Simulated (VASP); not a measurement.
# CuO (Cc) in VASP: settings compared

CuO is run at these levels: r2SCAN, PBEsol+U; tasks: single point.

All numbers are computed with VASP 6.6.1; they aren't measurements. Logs are shortened: lines on timing, memory, paths and dates and some standing lists are left out, and cuts for length are marked.

### Step 1. The cell of the first run

It takes space group Cc (No. 9, monoclinic). Conventional cell: a = 4.720 Å, b = 3.449 Å, c = 5.166 Å, α = 90.00°, β = 99.65°, γ = 90.00°. Within 2.5 Å of Cu (site symmetry 1) lie 4 O at 1.92 to 2.03 Å. Within 2.5 Å of O (site symmetry 1) lie 4 Cu at 1.92 to 2.03 Å.

### Step 2. Single point, r2SCAN

The input, POSCAR:

```
CuO
1.0
    2.3601776944     -1.7247471694      0.0000000000
    2.3601776944      1.7247471694      0.0000000000
   -0.8662490821      0.0000000000      5.0929466782
Cu O
2 2
Direct
    0.0032000000      0.4968000000      0.0000000000
    0.4968000000      0.0032000000      0.5000000000
    0.5714000000      0.4056000000      0.2537000000
    0.4056000000      0.5714000000      0.7537000000
```

The input, INCAR.step1:

```
PREC = Accurate ; ENCUT = 520
ISMEAR = -1 ; SIGMA = 0.05
LREAL = F ; LASPH = T
NELM = 80 ; NBANDS = 25
GGA = PE ; ALGO = Normal
EDIFF = 1E-4 ; LWAVE = T
LCHARG = F
```

The input, INCAR.step2:

```
PREC = Accurate ; ENCUT = 520
EDIFF = 1E-6 ; ISMEAR = -1
SIGMA = 0.05 ; LREAL = F
LASPH = T ; NELM = 80
ALGO = Normal ; ISIF = 2
LWAVE = F ; LCHARG = F
METAGGA = R2SCAN ; LMIXTAU = T
NBANDS = 25 ; ISTART = 1
```

The input, KPOINTS:

```
Automatic mesh
0
Gamma
  10 10 5
```

Potentials or basis: VASP PAW PBE potentials, release 64 (Cu, O).

Run with:

```console
$ cat potpaw_PBE.64/Cu/POTCAR potpaw_PBE.64/O/POTCAR > POTCAR
$ cp INCAR.step1 INCAR
$ mpirun -np 1 vasp_std > vasp.out
$ cp INCAR.step2 INCAR
$ mpirun -np 1 vasp_std > vasp.out
```

OUTCAR:

```text
PREC = Accurate
   ENCUT = 520
   EDIFF = 1E-6
   ISMEAR = -1
   LREAL = F
   LASPH = T
   NELM = 80
   ISIF = 2
   METAGGA = R2SCAN
   ISTART = 1

 ion  position               nearest neighbor table
   1  0.003  0.497  0.000-   4 1.92   3 1.95   4 1.99   3 2.03
   2  0.497  0.003  0.500-   3 1.92   4 1.95   3 1.99   4 2.03
   3  0.571  0.406  0.254-   2 1.92   1 1.95   2 1.99   1 2.03
   4  0.406  0.571  0.754-   1 1.92   2 1.95   1 1.99   2 2.03

  LATTYP: Found a base centered monoclinic cell.
 ALAT       =     4.7203553888
 B/A-ratio  =     0.7307700490
 C/A-ratio  =     1.0944283419
 COS(beta)  =    -0.1676798045

  Lattice vectors:

 A1 = (   2.3601776944,  -1.7247471694,   0.0000000000)
 A2 = (   2.3601776944,   1.7247471694,   0.0000000000)
 A3 = (  -0.8662490821,   0.0000000000,   5.0929466782)

Analysis of symmetry for initial positions (statically):
=====================================================================
 Subroutine PRICEL returns:
 Original cell was already a primitive cell.

 Routine SETGRP: Setting up the symmetry group for a
 base centered monoclinic supercell.

 Subroutine GETGRP returns: Found  2 space group operations
 (whereof  1 operations were pure point group operations)
 out of a pool of  4 trial point group operations.

The static configuration has the point symmetry C_1 .
 The point group associated with its full space group is C_1h.

Analysis of symmetry for dynamics (positions and initial velocities):
=====================================================================
 Subroutine PRICEL returns:
 Original cell was already a primitive cell.

 Routine SETGRP: Setting up the symmetry group for a
 base centered monoclinic supercell.

 Subroutine GETGRP returns: Found  2 space group operations
 (whereof  1 operations were pure point group operations)
 out of a pool of  4 trial point group operations.

The dynamic configuration has the point symmetry C_1 .
 The point group associated with its full space group is C_1h.

 Subroutine INISYM returns: Found  2 space group operations
 (whereof  1 operations are pure point group operations),
 and found     1 'primitive' translations

----------------------------------------------------------------------------------------

                                     Primitive cell

  volume of cell :      41.4638

  direct lattice vectors                    reciprocal lattice vectors
     2.360177694 -1.724747169  0.000000000     0.211848456 -0.289897562  0.036032879
     2.360177694  1.724747169  0.000000000     0.211848456  0.289897562  0.036032879
    -0.866249082  0.000000000  5.092946678     0.000000000  0.000000000  0.196349984

  length of vectors
     2.923215960  2.923215960  5.166090721     0.360858328  0.360858328  0.196349984

  position of ions in fractional coordinates (direct lattice)
     0.003200000  0.496800000  0.000000000
     0.496800000  0.003200000  0.500000000
     0.571400000  0.405600000  0.253700000
     0.405600000  0.571400000  0.753700000

  ion indices of the primitive-cell ions
   primitive index   ion index
                 1           1
                 2           2
                 3           3
                 4           4

----------------------------------------------------------------------------------------

 KPOINTS: Automatic mesh

Automatic generation of k-mesh.
 Grid dimensions read from file:
 generate k-points for:   10   10    5

 Generating k-lattice:

  Cartesian coordinates                     Fractional coordinates (reciprocal lattice)
     0.021184846 -0.028989756  0.003603288     0.100000000  0.000000000 -0.000000000
     0.021184846  0.028989756  0.003603288     0.000000000  0.100000000 -0.000000000
     0.000000000  0.000000000  0.039269997     0.000000000  0.000000000  0.200000000

  Length of vectors
     0.036085833  0.036085833  0.039269997

  Shift w.r.t. Gamma in fractional coordinates (k-lattice)
     0.000000000  0.000000000  0.000000000

 Subroutine IBZKPT returns following result:
 ===========================================

 Found    141 irreducible k-points:

 Following reciprocal coordinates:
            Coordinates               Weight
  0.000000  0.000000  0.000000      1.000000
  0.100000 -0.000000  0.000000      4.000000
  0.200000 -0.000000  0.000000      4.000000
  0.300000  0.000000  0.000000      4.000000
  0.400000  0.000000 -0.000000      4.000000
  0.500000  0.000000  0.000000      2.000000
[... 16 lines left out ...]
  0.300000  0.300000  0.000000      2.000000
  0.400000  0.300000  0.000000      4.000000
 [... further k-points ...]
   k-points           NKPTS =    141   k-points in BZ     NKDIM =    141   number of bands    NBANDS=     25
   number of dos      NEDOS =    301   number of ions     NIONS =      4
   total plane-waves  NPLWV =  23040
   dimension x,y,z NGX =    24 NGY =   24 NGZ =   40
   dimension x,y,z NGXF=    48 NGYF=   48 NGZF=   80
   ions per type =               2   2
   NGX,Y,Z   is equivalent  to a cutoff of  13.65, 13.65, 12.87 a.u.
   NGXF,Y,Z  is equivalent  to a cutoff of  27.30, 27.30, 25.74 a.u.
 SYSTEM =  unknown system
   PREC   = accura    normal or accurate (medium, high low for compatibility)
   ISTART =      1    job   : 0-new  1-cont  2-samecut
   ICHARG =      0    charge: 1-file 2-atom 10-const
   ISPIN  =      1    spin polarized calculation?
   LNONCOLLINEAR =      F non collinear calculations
   LSORBIT =      F    spin-orbit coupling
   LASPH  =      T    aspherical Exc in radial PAW
   ENCUT  =  520.0 eV  38.22 Ry    6.18 a.u.   5.44  5.44  9.61*2*pi/ulx,y,z
   NELM   =     80;   NELMIN=  2; NELMDL=  0     # of ELM steps
   EDIFF  = 0.1E-05   stopping-criterion for ELM
   LREAL  =      F    real-space projection
   EDIFFG = 0.1E-04   stopping-criterion for IOM
   NSW    =      0    number of steps for IOM
   IBRION =     -1    ionic relax: 0-MD 1-quasi-New 2-CG
   NFREE  =      0    steps in history (QN), initial steepest desc. (CG)
   ISIF   =      2    stress and relaxation
   ISYM   =      2    0-nonsym 1-usesym 2-fastsym
   POTIM  = 0.5000    time-step for ionic-motion
   TEBEG  =    0.0;   TEEND  =   0.0 temperature during run
   PSTRESS=    0.0 pullay stress
   NELECT =      34.0000    total number of electrons
   NUPDOWN=      -1.0000    fix difference up-down
   EMIN   =  10.00;   EMAX   =-10.00  energy-range for DOS
   EFERMI =   0.00;   METHOD = LEGACY
   ISMEAR =    -1;   SIGMA  =   0.05  broadening in eV -4-tet -1-fermi 0-gaus
   EFERMI_NEDOS =   21; number of points for ismear=-14 and -15
   IALGO  =     38    algorithm
   IMIX   =      4    mixing-type and parameters
     AMIX     =   0.40;   BMIX     =  1.00
     AMIX_MAG =   1.60;   BMIX_MAG =  1.00
  volume/ion in A,a.u.               =      10.37        69.95
  Fermi-wavevector in a.u.,A,eV,Ry     =   1.532303  2.895633 31.945842  2.347953
  Thomas-Fermi vector in A             =   2.639528
   LORBIT       =      0    0 simple, 1 ext, 2 COOP (PROOUT), +10 PAW based schemes
   METAGGA = R2SCAN    functional components
   LHFCALC =     F    Hartree Fock is set to
   AEXX    =    0.0000 exact exchange contribution
   IVDW    =     0    specifies the selected vdW correction
   LEPSILON=     F    determine dielectric tensor
   LRPA    =     F    only Hartree local field effects (RPA)
 non-spin polarized calculation
  energy-cutoff  :      520.00
  volume of cell :       41.46
 maximum number of plane-waves:      1147
 NGX is ok and might be reduce to    24

 number of electron      33.9999996 magnetization

 Free energy of the ion-electron system (eV)
  ---------------------------------------------------
  ext. energy  EPLUGINS =         0.00000000
  ---------------------------------------------------
  free energy    TOTEN  =       -36.32372456 eV

  energy without entropy =      -36.30507005  energy(sigma->0) =      -36.31439730

 E-fermi :   5.2201     XC(G=0): -12.4761

 val. band max:        5.2101725017   @ k =  -0.4000   0.2000   0.4000
 cond. band min:       5.2218150363   @ k =  -0.2000   0.3000   0.4000
 fundamental gap:      0.0116425347
 Fermi energy:         5.2201452943

 k-point     1 :       0.0000    0.0000    0.0000
  band No.  band energies     occupation
      1     -15.6441      2.00000
      2     -14.4266      2.00000
      3      -2.9195      2.00000
      4      -0.3695      2.00000
      5      -0.0225      2.00000
      6       1.7438      2.00000
[... 17 lines left out ...]
     24      22.2096      0.00000
     25      22.5398      0.00000

 k-point     2 :       0.1000   -0.0000    0.0000
  band No.  band energies     occupation
      1     -15.5820      2.00000
      2     -14.4062      2.00000
      3      -2.8126      2.00000
      4      -0.3879      2.00000
      5      -0.0475      2.00000
      6       1.0449      2.00000
[... 17 lines left out ...]
     24      21.6744      0.00000
     25      22.7101      0.00000

 k-point     3 :       0.2000   -0.0000    0.0000
  band No.  band energies     occupation
      1     -15.4142      2.00000
      2     -14.3521      2.00000
      3      -2.5268      2.00000
      4      -0.4583      2.00000
      5      -0.1565      2.00000
      6       0.0552      2.00000
[... 17 lines left out ...]
     24      20.8731      0.00000
     25      22.2956      0.00000

 k-point     4 :       0.3000    0.0000    0.0000
  band No.  band energies     occupation
      1     -15.1946      2.00000
      2     -14.2845      2.00000
      3      -2.1673      2.00000
      4      -1.0589      2.00000
      5      -0.5392      2.00000
      6      -0.0402      2.00000
[... 17 lines left out ...]
     24      19.7463      0.00000
     25      21.9143      0.00000
[... 477 lines left out ...]
 k-point    22 :      -0.2000    0.2000    0.0000
  band No.  band energies     occupation
      1     -15.1446      2.00000
      2     -14.2607      2.00000
      3      -2.0733      2.00000
      4      -0.6267      2.00000
      5      -0.5356      2.00000
      6      -0.2461      2.00000
[... 17 lines left out ...]
     24      19.6605      0.00000
     25      19.8101      0.00000

 k-point    23 :       0.3000    0.3000    0.0000
  band No.  band energies     occupation
      1     -14.9162      2.00000
      2     -14.2326      2.00000
      3      -1.6117      2.00000
      4      -1.1525      2.00000
      5      -0.1763      2.00000
      6      -0.1390      2.00000
[... 17 lines left out ...]
     24      20.4588      0.00000
     25      20.6765      0.00000

 k-point    24 :       0.4000    0.3000    0.0000
  band No.  band energies     occupation
      1     -14.7469      2.00000
      2     -14.1875      2.00000
      3      -1.6308      2.00000
      4      -1.3300      2.00000
      5      -0.3929      2.00000
      6      -0.1835      2.00000
[... 17 lines left out ...]
     24      19.2000      0.00000
     25      20.2843      0.00000

 [... further k-points ...]

------------------------ aborting loop because EDIFF is reached ----------------------------------------

  FORCE on cell =-STRESS in cart. coord.  units (eV):
  Direction    XX          YY          ZZ          XY          YZ          ZX
  --------------------------------------------------------------------------------------
  -------------------------------------------------------------------------------------
  Total       -1.0931491     -0.4728872     -1.3903385      0.0000000      0.0000000     -0.1964360
  in kB      -42.2396904    -18.2725395    -53.7231992      0.0000000      0.0000000     -7.5903588
  external PRESSURE =     -38.0784764 kB  Pullay stress =       0.0000000 kB

 VOLUME and BASIS-vectors are now :
 -----------------------------------------------------------------------------
  energy-cutoff  :      520.00
  volume of cell :       41.46
      direct lattice vectors                 reciprocal lattice vectors
     2.360177694 -1.724747169  0.000000000     0.211848456 -0.289897562  0.036032879
     2.360177694  1.724747169  0.000000000     0.211848456  0.289897562  0.036032879
    -0.866249082  0.000000000  5.092946678     0.000000000  0.000000000  0.196349984

 POSITION                                       TOTAL-FORCE (eV/Angst)
 -----------------------------------------------------------------------------------
      1.18009      0.85134      0.00000        -0.587928      0.320870      0.229447
      0.74696     -0.85134      2.54647        -0.587928     -0.320870      0.229447
      2.08613     -0.28596      1.29208         0.587928      0.349794     -0.229447
      1.65300      0.28596      3.83855         0.587928     -0.349794     -0.229447
 -----------------------------------------------------------------------------------
    total drift:                               -0.012917      0.000000     -0.000311

  FREE ENERGIE OF THE ION-ELECTRON SYSTEM (eV)
  ---------------------------------------------------
  free  energy   TOTEN  =       -36.3237245602 eV

  energy  without entropy=      -36.3050700478  energy(sigma->0) =      -36.31439730
```

It took 10 min on 1 thread of Intel Xeon 8259CL, shared host; peak memory 0.26 GiB.

What came out:

- Free energy: -36.3237 eV
- Pressure: -3.8 GPa
- Largest force: 0.722 eV/Å
- Band gap on the k mesh: zero (bands 17 and 18 overlap by 0.59 eV)

Forces on the atoms (eV/Å):
```
Cu  -0.588  0.321  0.229
Cu  -0.588 -0.321  0.229
O    0.588  0.350 -0.229
O    0.588 -0.350 -0.229
```

Caveat: the cell stands under tension; the PAW data sets were made with another functional, which shifts forces and pressure a little; semilocal functionals often make such compounds metallic where correlation or magnetic order opens a gap, which also shifts bond lengths. With open d or f shells a metallic result of r2SCAN can be an artefact of self-interaction; +U or a hybrid may open a gap.

### Step 3. Single point, r2SCAN

This run uses another cell than the first one, of 10.57 Å³/atom.

The input, POSCAR:

```
CuO
1.0
    2.3755039530     -1.7359471401      0.0000000000
    2.3755039530      1.7359471401      0.0000000000
   -0.8718742338      0.0000000000      5.1260186872
Cu O
2 2
Direct
    0.0032000000      0.4968000000      0.0000000000
    0.4968000000      0.0032000000      0.5000000000
    0.5714000000      0.4056000000      0.2537000000
    0.4056000000      0.5714000000      0.7537000000
```

The input, INCAR.step1:

```
ALGO = Normal
EDIFF = 1E-4
ENCUT = 520
GGA = PE
ISMEAR = -1
LASPH = T
LCHARG = F
LREAL = F
LWAVE = T
NBANDS = 25
NELM = 80
PREC = Accurate
SIGMA = 0.05
```

The input, INCAR.step2:

```
ALGO = Normal
EDIFF = 1E-6
ENCUT = 520
ISIF = 2
ISMEAR = -1
ISTART = 1
LASPH = T
LCHARG = T
LELF = T
LMIXTAU = T
LREAL = F
LVHAR = T
LWAVE = F
METAGGA = R2SCAN
NBANDS = 25
NELM = 80
PREC = Accurate
SIGMA = 0.05
```

The input, KPOINTS:

```
k-points
0
Gamma
  10 10 5
```

Potentials or basis: VASP PAW PBE potentials, release 64 (Cu, O).

Run with:

```console
$ cat potpaw_PBE.64/Cu/POTCAR potpaw_PBE.64/O/POTCAR > POTCAR
$ cp INCAR.step1 INCAR
$ mpirun -np 1 vasp_std > vasp.out
$ cp INCAR.step2 INCAR
$ mpirun -np 1 vasp_std > vasp.out
```

OUTCAR:

```text
EDIFF = 1E-6
   ENCUT = 520
   ISIF = 2
   ISMEAR = -1
   ISTART = 1
   LASPH = T
   LREAL = F
   METAGGA = R2SCAN
   NELM = 80
   PREC = Accurate

 ion  position               nearest neighbor table
   1  0.003  0.497  0.000-   4 1.93   3 1.96   4 2.00   3 2.05
   2  0.497  0.003  0.500-   3 1.93   4 1.96   3 2.00   4 2.05
   3  0.571  0.406  0.254-   2 1.93   1 1.96   2 2.00   1 2.05
   4  0.406  0.571  0.754-   1 1.93   2 1.96   1 2.00   2 2.05

  LATTYP: Found a base centered monoclinic cell.
 ALAT       =     4.7510079060
 B/A-ratio  =     0.7307700490
 C/A-ratio  =     1.0944283419
 COS(beta)  =    -0.1676798045

  Lattice vectors:

 A1 = (   2.3755039530,  -1.7359471401,   0.0000000000)
 A2 = (   2.3755039530,   1.7359471401,   0.0000000000)
 A3 = (  -0.8718742338,   0.0000000000,   5.1260186872)

Analysis of symmetry for initial positions (statically):
=====================================================================
 Subroutine PRICEL returns:
 Original cell was already a primitive cell.

[... 172 lines left out ...]

  energy without entropy =      -36.27826460  energy(sigma->0) =      -36.28772446

 E-fermi :   4.9598     XC(G=0): -12.3561

 val. band max:        4.9452909897   @ k =   0.5000   0.0000   0.0000
 cond. band min:       4.9614881027   @ k =   0.3000   0.2000   0.4000
 fundamental gap:      0.0161971129
 Fermi energy:         4.9598392339

 k-point     1 :       0.0000    0.0000    0.0000
  band No.  band energies     occupation
      1     -15.7217      2.00000
      2     -14.5539      2.00000
      3      -2.9821      2.00000
      4      -0.4823      2.00000
      5      -0.1409      2.00000
      6       1.5778      2.00000
[... 661 lines left out ...]
     24      18.7954      0.00000
     25      19.9091      0.00000

 [... further k-points ...]

------------------------ aborting loop because EDIFF is reached ----------------------------------------

  FORCE on cell =-STRESS in cart. coord.  units (eV):
  Direction    XX          YY          ZZ          XY          YZ          ZX
  --------------------------------------------------------------------------------------
  -------------------------------------------------------------------------------------
  Total       -1.9769518     -1.1177650     -2.3890806      0.0000000      0.0000000     -0.0790684
  in kB      -74.9211147    -42.3602624    -90.5396782      0.0000000      0.0000000     -2.9964798
  external PRESSURE =     -69.2736851 kB  Pullay stress =       0.0000000 kB

 VOLUME and BASIS-vectors are now :
 -----------------------------------------------------------------------------
  energy-cutoff  :      520.00
  volume of cell :       42.28
      direct lattice vectors                 reciprocal lattice vectors
     2.375503953 -1.735947140  0.000000000     0.210481654 -0.288027203  0.035800402
     2.375503953  1.735947140  0.000000000     0.210481654  0.288027203  0.035800402
    -0.871874234  0.000000000  5.126018687     0.000000000  0.000000000  0.195083175

 POSITION                                       TOTAL-FORCE (eV/Angst)
 -----------------------------------------------------------------------------------
      1.18775      0.85686      0.00000        -0.543095      0.293035      0.210004
      0.75181     -0.85686      2.56301        -0.543095     -0.293035      0.210004
      2.09967     -0.28782      1.30047         0.543095      0.404525     -0.210004
      1.66374      0.28782      3.86348         0.543095     -0.404525     -0.210004
 -----------------------------------------------------------------------------------
    total drift:                               -0.007072      0.000000      0.000332

  FREE ENERGIE OF THE ION-ELECTRON SYSTEM (eV)
  ---------------------------------------------------
  free  energy   TOTEN  =       -36.2971843294 eV

  energy  without entropy=      -36.2782645958  energy(sigma->0) =      -36.28772446
```

OUTCAR.step1:

```text
EDIFF = 1E-4
   ENCUT = 520
   GGA = PE
   ISMEAR = -1
   LASPH = T
[... 904 lines left out ...]
      1.18775      0.85686      0.00000        -0.563834      0.297722      0.214949
      0.75181     -0.85686      2.56301        -0.563834     -0.297722      0.214949
      2.09967     -0.28782      1.30047         0.563834      0.378595     -0.214949
      1.66374      0.28782      3.86348         0.563834     -0.378595     -0.214949
 -----------------------------------------------------------------------------------
    total drift:                               -0.001252      0.000000     -0.001100

  FREE ENERGIE OF THE ION-ELECTRON SYSTEM (eV)
  ---------------------------------------------------
  free  energy   TOTEN  =       -19.5196456150 eV

  energy  without entropy=      -19.4999086833  energy(sigma->0) =      -19.50977715
```

Run time: 10 min. Hardware: 1 thread of Intel Xeon 8259CL, shared host; peak memory 0.26 GiB.

Results:

| Quantity | Value |
| --- | --- |
| Free energy | -36.2972 eV |
| Pressure | -6.9 GPa |
| Largest force | 0.709 eV/Å |
| Band gap on the k mesh | zero (bands 17 and 18 overlap by 0.59 eV) |

Forces on the atoms (eV/Å):
```
Cu  -0.543  0.293  0.210
Cu  -0.543 -0.293  0.210
O    0.543  0.405 -0.210
O    0.543 -0.405 -0.210
```

Caveat: the cell stands under tension; the PAW data sets were made with another functional, which shifts forces and pressure a little; semilocal functionals often make such compounds metallic where correlation or magnetic order opens a gap, which also shifts bond lengths.

(Continued in part 2 of 2.)
